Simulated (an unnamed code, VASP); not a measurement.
# Two plane-wave programs on Mg2NCl

```xyz
4
Lattice="3.2609 0.0000 0.0000 -1.6304 2.8240 0.0000 0.0000 0.0000 6.2871" Properties=species:S:1:pos:R:3 pbc="T T T"
Mg    0.0000    1.8827    2.1054
Mg    1.6304    0.9413    4.1818
N     0.0000    0.0000    3.1436
Cl    0.0000    0.0000    0.0000
```

Alike in both runs: task relaxation of cell and atoms; functional PBEsol; k mesh 12 × 12 × 4; occupations gaussian, width 0.02 eV; no spin polarisation.

```csv
,VASP,unnamed code
version,VASP 6.6.1,unnamed code
potentials or method,"VASP PAW PBE potentials, release 64 (Mg, N, Cl)","scalar-relativistic, plane waves, PAW"
plane-wave cutoff (eV),600,420
valence electrons in the cell,16,32
```

|  | VASP | unnamed code | unnamed code less VASP |
| --- | --- | --- | --- |
| gap on the k mesh at the Fermi level, each at its own relaxed structure (eV) | 1.65 | 1.65 | +0.003 |
| relaxed volume (Å³/atom) | 14.44 | 14.47 | +0.039 |
| relaxed length of the cell vector where the two differ most in proportion (Å) | 6.280 | 6.287 | +0.0073 |

VASP's potentials were made for PBE, not for PBEsol. VASP's potentials hold 16 valence electrons a cell and the unnamed code's 32, so a difference there can come from the potentials and not from the codes.

Time and hardware:

|  | VASP | unnamed code |
| --- | --- | --- |
| wall time | not given | 9.3 s |
| run on | 1 core | 1 thread |
| processor | virtual AMD Turin | Arm Neoverse V1 |
| launch command | `mpirun -np 1 vasp_std > vasp.out` | `dft run input.yaml --threads 1 --pin off --max-ram 2560MiB --backend cpu --events-out ev --progress --plain --runs-dir out` |

Each time is that of a single run on a shared host, so it is rough. The unnamed code's time covers its whole relaxation, of 2 steps. The unnamed code was a development build.
